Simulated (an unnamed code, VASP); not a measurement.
# InSb: VASP beside the unnamed code

The input POSCAR:

```
InSb
1.0
    0.1392282901      3.2875607869      3.2875607869
    3.2875607869      0.1392282901      3.2875607869
    3.2875607869      3.2875607869      0.1392282901
In Sb
1 1
Direct
    0.0035893820      0.0035893820      0.0035893820
    0.2464106180      0.2464106180      0.2464106180
```

File INCAR.step1:

```
PREC = Accurate
ENCUT = 520
ISMEAR = -1
SIGMA = 0.02
LREAL = F
LASPH = T
NELM = 150
MAGMOM = 0 0 0 0 0 0
LSORBIT = T
GGA_COMPAT = F
NBANDS = 30
GGA = PE
ALGO = Normal
EDIFF = 1E-4
LWAVE = T
LCHARG = F
```

File INCAR.step2:

```
PREC = Accurate
ENCUT = 520
EDIFF = 1E-7
ISMEAR = -1
SIGMA = 0.02
LREAL = F
LASPH = T
NELM = 150
ALGO = Normal
ISIF = 2
LWAVE = F
LCHARG = F
MAGMOM = 0 0 0 0 0 0
LORBIT = 11
LSORBIT = T
GGA_COMPAT = F
LORBMOM = T
METAGGA = R2SCAN
LMIXTAU = T
NBANDS = 30
ISTART = 1
```

The input KPOINTS:

```
regular mesh
0
Gamma
  6 6 6
```

Input for the unnamed code:

```yaml
crystal:
  lattice:
    - [0.1392282901, 3.2875607869, 3.2875607869]
    - [3.2875607869, 0.1392282901, 3.2875607869]
    - [3.2875607869, 3.2875607869, 0.1392282901]
  atoms:
    - { symbol: In, position: [0.003589382, 0.003589382, 0.003589382] }
    - { symbol: Sb, position: [0.246410618, 0.246410618, 0.246410618] }
kpoints:
  mp_grid: { grid: [6, 6, 6] }
  band_path:
    path:
      - [0.0, 0.0, 0.0]
      - [-0.5, -0.5, 0.0]
      - [-0.375, -0.375, 0.25]
      - [-0.375, 0.0, 0.375]
      - [0.0, 0.0, 0.5]
      - [-0.5, -0.25, 0.25]
      - [-0.028158, -0.028158, -0.028158]
    npoints: 1
hamiltonian:
  xc: r2scan
scf:
  occupations: { method: fermi_dirac, width: 0.02 }
  n_extra_bands: 8
magnetization:
  noncollinear: true
  spin_orbit: true
output:
  forces: true
  stress: true
  eigenvalues: true
```

Change from the starting cell: epitaxial_111 strain -4.0%.

Alike in both runs: task single point; functional r2SCAN; k mesh 6 × 6 × 6; occupations fermi-dirac, width 0.02 eV; non-collinear spin, spin-orbit coupling.

|  | VASP | unnamed code |
| --- | --- | --- |
| version | VASP 6.6.1 | unnamed code |
| potentials or method | VASP PAW PBE potentials, release 64 (In_d, Sb) | plane waves, PAW |
| plane-wave cutoff (eV) | 520 | 500 |
| valence electrons in the cell | 18 | 28 |

|  | VASP | unnamed code | unnamed code less VASP |
| --- | --- | --- | --- |
| pressure (GPa) | 2.9 | 2.8 | -0.06 |
| traceless stress, the component that is largest in VASP (GPa) | -1.35 | -1.34 | +0.003 |
| rms of the force components (eV/Å) | 0.007 | 0.008 | +0.0003 |

VASP's potentials were made for PBE, not for r2SCAN. Atom by atom the forces differ by 0.000 eV/Å (rms over components). VASP's potentials hold 18 valence electrons a cell and the unnamed code's 28, so a difference there can come from the potentials and not from the codes.

Time and hardware:

- unnamed code: 6.5 s of wall time on 1 NVIDIA H100 GPU, with 2 threads of an AMD EPYC 7R13 (Zen 3).

Each run was timed once on a host shared with other jobs, which can slow it. A run may also have computed things that aren't shown. The unnamed code was a development build. These times show the scale of the cost.
